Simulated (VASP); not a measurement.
Input of a VASP 6.6.1 run:

File INCAR:

```
SYSTEM = Si2W
ALGO = Fast
EDIFF = 1E-6
ENCUT = 520
GGA = PS
ISIF = 2
ISMEAR = 0
LASPH = .TRUE.
LCHARG = .FALSE.
LREAL = .FALSE.
LWAVE = .FALSE.
NBANDS = 31
NELM = 80
PREC = Accurate
SIGMA = 0.1
```

The input KPOINTS:

```
k-points
0
G
  12 12 6
  0 0 0
```

Contents of POSCAR:

```
Si2W
1.0
    3.0583870818      0.0000000000      0.0000000000
    0.0000000000      3.0583870818      0.0000000000
    0.0000000000      0.0000000000      8.0267573068
Si W
4 2
Direct
    0.0000000000      0.0000000000      0.3337786396
    0.5000000000      0.5000000000      0.1662213604
    0.5000000000      0.5000000000      0.8337786396
    0.0000000000      0.0000000000      0.6662213604
    0.0000000000      0.0000000000      0.0000000000
    0.5000000000      0.5000000000      0.5000000000
```

Potentials or basis: VASP PAW PBE potentials, release 64 (Si, W_sv).

Run with:

```bash
$ cat potpaw_PBE.64/Si/POTCAR potpaw_PBE.64/W_sv/POTCAR > POTCAR
$ mpirun -np 1 vasp_std > vasp.out
```

What does it give for the largest force?

0.070 eV/Å.

What does it give for the band gap on the k mesh?

Zero (bands 22 and 23 overlap by 1.53 eV).

Estimate the pressure.

17.5 GPa.

Stress tensor (GPa, compression positive):
```
27.60  0.00  0.00
 0.00 27.60  0.00
 0.00  0.00 -2.66
```

Caveat: the cell differs from its parent crystal (biaxial strain in the a-b plane: -4.5 %); the stress differs along the axes, from -3 to 28 GPa; the PAW data sets were made with another functional, which shifts forces and pressure a little; spin-orbit coupling is left out, which moves the levels of the heavy elements.

The PBEsol single point behind this (6 atoms in its input) took 5.3 min (wall time) on one MPI rank of virtual AMD Turin. The host was shared, so the time is rough.
